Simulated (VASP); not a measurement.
## W: single point with LDA

The system is W.

```
CELL_PARAMETERS angstrom
-1.63598 1.59944 1.59944
1.59944 -1.63598 1.59944
1.59944 1.59944 -1.63598
ATOMIC_POSITIONS crystal
W 0.00000 0.00000 0.00000
```

```yaml
Program: VASP 6.6.1
Task: single point
Functional: LDA
Potentials_or_basis: VASP PAW LDA potentials, release 64 (W_sv)
Cutoff: 520 eV
k_mesh: 20 × 20 × 20
Occupations: gaussian, width 0.15 eV
Spin: no spin polarisation
```

```json
{
  "Pressure": "-15.9 GPa",
  "Band gap on the k mesh": "zero (bands 7 and 8 overlap by 5.78 eV)"
}
```

Stress tensor (GPa, compression positive):
```
-15.95   3.15   3.15
  3.15 -15.95   3.15
  3.15   3.15 -15.95
```

Levels at points of the mesh, in eV from the Fermi level:
| k point | band 4 | band 5 | band 6 | band 7 | band 8 | band 9 | band 10 | band 11 |
| --- | --- | --- | --- | --- | --- | --- | --- | --- |
| (0.00, 0.00, 0.00) | -37.60 | -9.40 | -1.63 | -1.08 | -1.08 | 2.11 | 2.11 | 14.07 |
| (0.50, 0.00, 0.00) | -37.71 | -6.06 | -3.41 | 0.89 | 1.82 | 2.69 | 5.93 | 10.91 |
| (0.50, 0.50, 0.00) | -37.64 | -6.11 | -3.54 | 0.51 | 2.13 | 3.07 | 5.66 | 10.22 |
| (0.50, 0.50, 0.50) | -38.47 | -5.64 | -5.64 | 4.63 | 4.63 | 5.36 | 7.95 | 7.95 |

It took 110 s on 1 thread of AMD EPYC 9R45 96-Core Processor (Zen 5) (shared host), peak memory 0.23 GiB.

Caveat: the cell stands under tension; spin-orbit coupling is left out, which moves the levels of the heavy elements.
